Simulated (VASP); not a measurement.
Wanted: the native input for a VASP 6.6.1 run.

```yaml
Task: single point
Functional: PBE
Potentials_or_basis: VASP PAW PBE potentials, release 64 (Bi_d, N)
Cutoff: 520 eV
k_mesh: 6 × 6 × 6
Occupations: gaussian, width 0.1 eV
Spin: no spin polarisation
Dipole_correction: no
Further_INCAR_settings: ALGO = Normal; EDIFF = 1e-06; NBANDS = 17
```

The structure of BiN lies in POSCAR:

```
BiN
1.0
    3.4936461920      0.0000000000      0.0000000000
   -1.7468230960      3.0255863542      0.0000000000
    0.0000000000      0.0000000000      3.2745571471
Bi N
1 1
Direct
    0.0000000000      0.0000000000      0.5000000000
    0.6666666667      0.3333333333      0.0000000000
```

The cell was generated, and may not be a known phase.

The input as run:

INCAR

```
PREC = Accurate
ENCUT = 520
EDIFF = 1E-6
ISMEAR = 0
SIGMA = 0.1
LREAL = False
LASPH = True
NELM = 80
ALGO = Normal
ISIF = 2
LWAVE = False
LCHARG = False
GGA = PE
NBANDS = 17
```

KPOINTS

```
regular mesh
0
Gamma
  6 6 6
```

Potentials or basis: VASP PAW PBE potentials, release 64 (Bi_d, N).

Launch:

```sh
$ cat potpaw_PBE.64/Bi_d/POTCAR potpaw_PBE.64/N/POTCAR > POTCAR
$ mpirun -np 1 vasp_std > vasp.out
```

Results of the run:

* Pressure: -0.2 GPa
* Band gap on the k mesh: zero (bands 10 and 11 overlap by 2.48 eV)

Caveat: spin-orbit coupling is left out, which moves the levels of the heavy elements.

Wall time 6.7 s on 1 thread of Intel(R) Xeon(R) 6975P-C (Granite Rapids) (shared host), peak memory 0.15 GiB.
